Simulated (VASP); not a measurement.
Wanted: the native input for a VASP 6.6.1 run.

* Task: single point
* Functional: PBE
* Potentials or basis: VASP PAW PBE potentials, release 64 (W_sv, S)
* Cutoff: 520 eV
* k mesh: 12 × 12 × 4
* Occupations: gaussian, width 0.02 eV
* Spin: no spin polarisation
* Dipole correction: no
* Further INCAR settings: ALGO = Normal; EDIFF = 1e-06; NBANDS = 35

The structure of WS2 lies in POSCAR:

```
WS2
1.0
    3.1878710562      0.0000000000      0.0000000000
   -1.5939355281      2.7607773187      0.0000000000
    0.0000000000      0.0000000000     14.8136931368
W S
2 4
Direct
    0.3333333333      0.6666666667      0.2500000000
    0.6666666667      0.3333333333      0.7500000000
    0.3333333333      0.6666666667      0.6439434653
    0.6666666667      0.3333333333      0.1439434653
    0.3333333333      0.6666666667      0.8560565347
    0.6666666667      0.3333333333      0.3560565347
```

These files were run (other wordings do the same):

INCAR

```
  ALGO = Normal
  EDIFF = 1E-6
  ENCUT = 520
  GGA = PE
  ISIF = 2
  ISMEAR = 0
  LASPH = T
  LCHARG = F
  LREAL = F
  LWAVE = F
  NBANDS = 35
  NELM = 80
  PREC = Accurate
  SIGMA = 0.02
```

KPOINTS

```
k-points
0
Gamma
  12 12 4
```

Potentials or basis: VASP PAW PBE potentials, release 64 (W_sv, S).

The run is started by

```console
$ cat potpaw_PBE.64/W_sv/POTCAR potpaw_PBE.64/S/POTCAR > POTCAR
$ mpirun -np 1 vasp_std > vasp.out
```

Results of the run:

```json
{
 "Pressure": "0.0 GPa",
 "Band gap on the k mesh": "1.64 eV (least direct gap 1.80 eV)"
}
```

Caveat: spin-orbit coupling is left out, which moves the levels of the heavy elements; this functional lacks dispersion, which binds layers or chains, so the pressure and a relaxed spacing across them are unreliable.

Run time: 5.8 min on 1 thread of Oxide Virtual Turin-like Processor, on a shared host, peak memory 0.33 GiB.
